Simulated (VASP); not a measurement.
Here is a VASP 6.6.1 calculation.

Contents of INCAR:

```
SYSTEM = Yb
ALGO = Fast
EDIFF = 1E-6
ENCUT = 520
GGA = PE
ISIF = 2
ISMEAR = 0
LASPH = .True.
LCHARG = .False.
LREAL = .False.
LWAVE = .False.
NBANDS = 18
NELM = 100
PREC = Accurate
SIGMA = 0.15
```

File KPOINTS:

```
k-points
0
Gamma
  14 14 14
  0 0 0
```

POSCAR

```
Yb
1.0
   -0.2154726293      2.6117894455      2.4681410260
    2.3963168162      0.0000000000      2.2526683967
    2.6117894455      2.6117894455     -0.2154726293
Yb
1
Direct
    0.0000000000      0.0000000000      0.0000000000
```

Potentials or basis: VASP PAW PBE potentials, release 64 (Yb).

Run with:

```bash
$ cat potpaw_PBE.64/Yb/POTCAR > POTCAR
$ mpirun -np 1 vasp_std > vasp.out
```

(1) What does it give for the pressure?

(2) What does it give for the band gap on the k mesh?

## Answers

(1) 3.0 GPa.

(2) zero (bands 12 and 13 overlap by 0.65 eV).

Caveat: the cell differs from its parent crystal (engineering shear strain xz -0.1650, normal strain along z -0.0550); the cell stands under pressure; spin-orbit coupling is left out, which moves the levels of the heavy elements.

The PBE single point behind this took 39 min of wall time on one MPI rank of Intel Xeon 8259CL. The host was shared, so the time is rough.
